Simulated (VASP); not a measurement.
Wanted: the native input for a VASP 6.6.1 run.

```yaml
Task: single point
Functional: PBE
Potentials_or_basis: VASP PAW PBE potentials, release 64 (In_d, S)
Cutoff: 500 eV
k_mesh: 3 × 3 × 3
Occupations: gaussian, width 0.15 eV
Spin: no spin polarisation
Dipole_correction: no
Further_INCAR_settings: ALGO = Normal; EDIFF = 1e-06; NBANDS = 41
```

The structure of In2S lies in POSCAR:

```
In2S
1.0
    0.0000000000      4.3029299197      4.3029299197
    4.3029299197      0.0000000000      4.3029299197
    4.3029299197      4.3029299197      0.0000000000
In S
4 2
Direct
    0.6250000000      0.6250000000      0.6250000000
    0.1250000000      0.6250000000      0.6250000000
    0.6250000000      0.6250000000      0.1250000000
    0.6250000000      0.1250000000      0.6250000000
    0.0000000000      0.0000000000      0.0000000000
    0.2500000000      0.2500000000      0.2500000000
```

The cell was generated, and may not be a known phase.

The input as run:

INCAR

```
PREC = Accurate
ENCUT = 500
EDIFF = 1E-6
ISMEAR = 0
SIGMA = 0.15
LREAL = F
LASPH = T
NELM = 120
ALGO = Normal
ISIF = 2
LWAVE = F
LCHARG = T
GGA = PE
LELF = T
LVHAR = T
NBANDS = 41
GGA_COMPAT = F
```

KPOINTS

```
regular mesh
0
Gamma
  3 3 3
```

Potentials or basis: VASP PAW PBE potentials, release 64 (In_d, S).

Command:

```bash
$ cat potpaw_PBE.64/In_d/POTCAR potpaw_PBE.64/S/POTCAR > POTCAR
$ mpirun -np 1 vasp_std > vasp.out
```

It gave:

```json
{"Pressure": "0.2 GPa", "Band gap on the k mesh": "zero (bands 32 and 33 overlap by 1.10 eV)"}
```

Caveat: the k points lie up to 0.42 Å⁻¹ apart, too coarse for converged energies and pressures of a metal; spin-orbit coupling is left out, which moves the levels of the heavy elements.

It took 70 s on 1 thread of Intel(R) Xeon(R) Processor (Emerald Rapids) (shared host), peak memory 0.31 GiB.
